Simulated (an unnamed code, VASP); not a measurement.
**One calculation of Ti2Al3N5, two programs**

```
Ti Al N
1.0
     1.45675    0.84105   12.16309
    -1.45675    0.84105   12.16309
     0.00000   -1.68211   12.16309
Ti Al N
2 3 5
Cartesian
  0.0000 0.0000 3.6323
  0.0000 0.0000 32.8569
  0.0000 0.0000 25.5038
  0.0000 0.0000 10.9855
  0.0000 0.0000 18.2446
  0.0000 0.0000 14.4767
  0.0000 0.0000 0.0000
  0.0000 0.0000 22.0126
  0.0000 0.0000 7.2210
  0.0000 0.0000 29.2683
```

Alike in both runs: functional PBE; k mesh 6 × 6 × 6; occupations gaussian, width 0.1 eV; collinear spin.

The unnamed code relaxed the structure, and its values are those at the end. VASP's run is a single point on that final structure, the one shown.

|  | VASP | unnamed code |
| --- | --- | --- |
| version | VASP 6.6.1 | unnamed code |
| potentials or method | VASP PAW PBE potentials, release 64 (Ti_sv, Al, N) | scalar-relativistic, plane waves, PAW |
| plane-wave cutoff (eV) | 520 | 420 |
| valence electrons in the cell | 58 | 58 |

|  | VASP | unnamed code | unnamed code less VASP |
| --- | --- | --- | --- |
| gap on the k mesh at the Fermi level (eV) | none | none | - |
| pressure (GPa) | 0.1 | 0.0 | -0.04 |
| rms of the force components (eV/Å) | 0.012 | 0.001 | -0.0106 |
| net moment per atom (μB) | 0.00 | 0.00 | 0.000 |

A gap of «none» marks a metal or a gap that the smearing closes. The functional is the same, so the differences come from potentials, cutoffs and numerics. The unnamed code's warnings: seeded moment not kept.

The k mesh is coarse, so the values compare programs but aren't converged.

Time and hardware:

- unnamed code: 51 s of wall time on 4 threads of an Intel Xeon at 2.6 GHz (Ice Lake), started by `dft run input.yaml --threads 4 --pin off --max-ram 8192MiB --backend cpu --events-out ev --progress --plain --runs-dir out`.

Each run was timed once on a shared host, so it is rough. The unnamed code's time covers its whole relaxation, of 10 steps. The unnamed code was a development build.
